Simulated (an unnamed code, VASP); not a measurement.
W in VASP and in the unnamed code

```
W
1.0
     0.00000    2.77607    2.77607
     2.77607    0.00000    2.77607
     2.77607    2.77607    0.00000
W
2
Direct
  0.12500 0.12500 0.12500
  0.87500 0.87500 0.87500
```

Alike in both runs: task relaxation of cell and atoms; functional r2SCAN; k mesh 10 × 10 × 10; occupations fermi-dirac, width 0.1 eV; no spin polarisation.

|  | VASP | unnamed code |
| --- | --- | --- |
| version | VASP 6.6.1 | unnamed code |
| potentials or method | VASP PAW PBE potentials, release 64 (W_sv) | plane waves (500 eV) with PAW, scalar-relativistic |
| plane-wave cutoff (eV) | 600 | 500 |
| valence electrons in the cell | 28 | 28 |

|  | VASP | unnamed code | unnamed code less VASP |
| --- | --- | --- | --- |
| relaxed volume (Å³/atom) | 24.44 | 24.28 | -0.161 |
| relaxed length of the cell vector where the two differ most in proportion (Å) | 4.104 | 4.095 | -0.0090 |

VASP's potentials were made for PBE, not for r2SCAN.

Neither program's run includes spin-orbit coupling.

Time and hardware:

|  | VASP | unnamed code |
| --- | --- | --- |
| wall time | not given | 25 s |
| run on | 1 core | 1 thread |
| processor | Intel Xeon 6975P-C (Granite Rapids) | Intel Xeon Platinum 8259CL (Skylake/Cascade Lake) |
| launch command | `mpirun -np 1 vasp_std > vasp.out` | `dft run input.yaml --threads 1 --pin off --max-ram 3584MiB --backend cpu --events-out ev --progress --plain --runs-dir out` |

Each time is that of a single run on a host shared with other jobs, which can slow it. The unnamed code's time covers its whole relaxation, of 5 steps. The unnamed code was a development build. These times show the scale of the cost.
